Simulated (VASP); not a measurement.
Si:

```
CELL_PARAMETERS angstrom
0.00000 2.71356 2.71356
2.71356 0.00000 2.71356
2.71356 2.71356 0.00000
ATOMIC_POSITIONS crystal
Si 0.75000 0.75000 0.75000
Si 0.50000 0.50000 0.50000
```

| Property | Result |
| --- | --- |
| Program | VASP 6.6.1 |
| Task | relaxation of cell and atoms |
| Functional | PBE |
| Potentials or basis | VASP PAW PBE potentials, release 64 (Si) |
| Cutoff | 500 eV |
| k mesh | 10 × 10 × 10 |
| Occupations | gaussian, width 0.02 eV |
| Spin | no spin polarisation |

At the start: pressure 2.1 GPa; volume 19.98 Å³/atom.

Task: Where does the relaxation end?

Result: Over 3 steps the energy falls by 3.0 meV/atom and the volume is 20.44 Å³/atom (+2.3 %); space group Fd-3m (No. 227, to 0.1 Å) before and after.

The path:
| step | energy change (eV) | largest force (eV/Å) | pressure (GPa) | volume (Å³) |
| --- | --- | --- | --- | --- |
| 1 | 0.0000 | 0.0000 | 2.13 | 39.96 |
| 2 | -0.0033 | 0.0000 | -1.33 | 41.52 |
| 3 | -0.0060 | 0.0000 | 0.01 | 40.88 |

Final structure:
```yaml
crystal:
  lattice:
    - [0.00000, 2.73423, 2.73423]
    - [2.73423, 0.00000, 2.73423]
    - [2.73423, 2.73423, 0.00000]
  atoms:
    - { symbol: Si, position: [0.75000, 0.75000, 0.75000] }
    - { symbol: Si, position: [0.50000, 0.50000, 0.50000] }
```

The PBE cell relaxation behind this (2 atoms in its input) needed 18 s of wall time on one MPI rank of Intel Xeon 8481C. The command was `mpirun -np 1 vasp_std > vasp.out`. The host was shared with other jobs.
